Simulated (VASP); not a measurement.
Wanted: the native input for a VASP 6.6.1 run.

| Property | Result |
| --- | --- |
| Task | single point |
| Functional | LDA |
| Potentials or basis | VASP PAW LDA potentials, release 64 (Ca_sv, Hf_pv, O) |
| Cutoff | 600 eV |
| k mesh | 2 × 4 × 4 |
| Occupations | gaussian, width 0.1 eV |
| Spin | no spin polarisation |
| Dipole correction | no |
| Further INCAR settings | ALGO = Normal; EDIFF = 1e-06; NBANDS = 102 |

The structure of CaHf7O15 lies in POSCAR:

```
CaHf7O15
1.0
    6.7629632813      7.4423747153     -0.2379808490
   -3.4162172865      3.7559230035      0.0696556272
   -0.1371059439     -0.0358560060      5.0628441528
Ca Hf O
1 7 15
Direct
    0.0059521020      0.5062890178      0.5197812333
    0.5169674973      0.5202321945      0.4806711541
    0.2607545042     -0.0241515373      0.4641399790
    0.7632384781      0.0278698517      0.4998519749
   -0.0079455268     -0.0175965304      0.0319344961
    0.5073632620      0.0272326797      0.0059411824
    0.2596483341      0.5190541897      0.0094731252
    0.7653287920      0.5245810441      0.0209163853
    0.6028543237      0.2002927389      0.6969193512
    0.3582802146      0.6610033618      0.6804947099
    0.8630376816      0.7698712898      0.7665233718
    0.1256819240      0.8227091687      0.7664269107
    0.6015123666      0.7040900432      0.8114677804
    0.3247589880      0.1793947464      0.7954013535
    0.8736321926      0.2613874084      0.7875168571
    0.1370068402      0.7315543277      0.2658465063
    0.6309312405      0.7851870898      0.3042342474
    0.3859823082      0.2611060073      0.2873562877
    0.8787539518      0.2463474646      0.2859512183
    0.1339865319      0.2333742924      0.1828364204
    0.6295675086      0.2821381260      0.1968360735
    0.3837885756      0.7653428807      0.1933813454
    0.8739179092      0.7626901443      0.2488901563
```

One way to write it, as run:

INCAR

```
PREC     = Accurate       # precision mode
ENCUT    = 600            # plane-wave cutoff, eV
EDIFF    = 1E-6           # SCF threshold, eV
ISMEAR   = 0              # smearing method
SIGMA    = 0.1            # smearing width, eV
LREAL    = False          # projectors in reciprocal space
LASPH    = True           # aspherical terms in the spheres
NELM     = 120            # most SCF steps
ALGO     = Normal         # electronic algorithm
ISIF     = 2              # what is computed and relaxed
LWAVE    = False          # write WAVECAR
LCHARG   = True           # write CHGCAR
LELF     = True           # ELF
LVHAR    = True         
NBANDS   = 102            # bands
GGA_COMPAT= False
```

KPOINTS

```
regular mesh
0
Gamma
  2 4 4
```

Potentials or basis: VASP PAW LDA potentials, release 64 (Ca_sv, Hf_pv, O).

Command:

```bash
$ cat potpaw_LDA.64/Ca_sv/POTCAR potpaw_LDA.64/Hf_pv/POTCAR potpaw_LDA.64/O/POTCAR > POTCAR
$ mpirun -np 1 vasp_std > vasp.out
```

Results of the run:

| Property | Result |
| --- | --- |
| Pressure | -2.5 GPa |
| Largest force | 0.176 eV/Å |
| Band gap on the k mesh | 2.97 eV |

Caveat: spin-orbit coupling is left out, which moves the levels of the heavy elements.

It took 30 min on 1 thread of Intel Xeon 8259CL (shared host), peak memory 0.6 GiB.
